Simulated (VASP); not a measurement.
Write the native input for VASP 6.6.1 that does the following.

| Property | Result |
| --- | --- |
| Task | single point |
| Functional | PBE |
| Potentials or basis | VASP PAW PBE potentials, release 64 (Ba_sv, Zr_sv, O) |
| Cutoff | 600 eV |
| k mesh | 6 × 6 × 6 |
| Occupations | gaussian, width 0.02 eV |
| Spin | no spin polarisation |
| Dipole correction | no |
| Further INCAR settings | ALGO = Normal; EDIFF = 1e-06; NBANDS = 28 |

The structure of BaZrO3 lies in POSCAR:

```
BaZrO3
1.0
    4.2271626534      0.0000000000      0.0000000000
    0.0000000000      4.2271626534      0.0000000000
    0.0000000000      0.0000000000      4.2271626534
Ba Zr O
1 1 3
Direct
    0.0000000000      0.0000000000      0.0000000000
    0.5000000000      0.5000000000      0.5000000000
    0.0000000000      0.5000000000      0.5000000000
    0.5000000000      0.0000000000      0.5000000000
    0.5000000000      0.5000000000      0.0000000000
```

The input as run:

INCAR

```
SYSTEM = BaZrO3
PREC = Accurate ; ENCUT = 600
EDIFF = 1E-6 ; ISMEAR = 0
SIGMA = 0.02 ; LREAL = .FALSE.
LASPH = .TRUE. ; NELM = 120
ALGO = Normal ; ISIF = 2
LWAVE = .FALSE. ; LCHARG = .FALSE.
GGA = PE ; NBANDS = 28
GGA_COMPAT = .FALSE.
```

KPOINTS

```
regular mesh
0
G
  6 6 6
  0 0 0
```

Potentials or basis: VASP PAW PBE potentials, release 64 (Ba_sv, Zr_sv, O).

The run is started by

```bash
$ cat potpaw_PBE.64/Ba_sv/POTCAR potpaw_PBE.64/Zr_sv/POTCAR potpaw_PBE.64/O/POTCAR > POTCAR
$ mpirun -np 1 vasp_std > vasp.out
```

Results of the run:

The pressure is 0.8 GPa. The band gap on the k mesh is 3.13 eV (least direct gap 3.38 eV).

Caveat: spin-orbit coupling is left out, which moves the levels of the heavy elements.

Wall time 36 s on 1 thread of Intel Xeon 8481C, on a shared host, peak memory 0.23 GiB.
